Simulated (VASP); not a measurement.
# Cr: single point with PBEsol

The system is Cr.

```
Cr
1.0
     0.00000    2.60307    2.60307
     2.60307    0.00000    2.60307
     2.60307    2.60307    0.00000
Cr
2
Direct
  0.12500 0.12500 0.12500
  0.87500 0.87500 0.87500
```

This isn't the form of Cr at room conditions, which is bcc.

| Property | Result |
| --- | --- |
| Program | VASP 6.6.1 |
| Task | single point |
| Functional | PBEsol |
| Potentials or basis | VASP PAW PBE potentials, release 64 (Cr_pv) |
| Cutoff | 500 eV |
| k mesh | 12 × 12 × 12 |
| Occupations | fermi-dirac, width 0.1 eV |
| Spin | no spin polarisation |
| Dipole correction | no |
| Further INCAR settings | ALGO = Normal; EDIFF = 1e-06; NBANDS = 19 |

```yaml
Pressure: -10.4 GPa
Band_gap_on_the_k_mesh: zero (bands 12 and 13 overlap by 0.45 eV)
```

Levels at points of the mesh, in eV from the Fermi level:
```
           k point  band 10  band 11  band 12  band 13  band 14  band 15
(0.00, 0.00, 0.00)    -0.95    -0.95    -0.95     1.04     1.04     1.04
(0.50, 0.00, 0.00)    -1.26    -0.96    -0.96    -0.08     1.70     1.70
(0.50, 0.50, 0.00)    -0.86    -0.20    -0.20     0.75     0.75     2.81
```

It took 41 s on 1 thread of Intel Xeon 8259CL, on a shared host, peak memory 0.18 GiB.

Caveat: the cell stands under tension; the PAW data sets were made with another functional, which shifts forces and pressure a little; the run has no spin polarisation. Spin polarisation is off, so any magnetic state and its effect on volume and gap are missing.
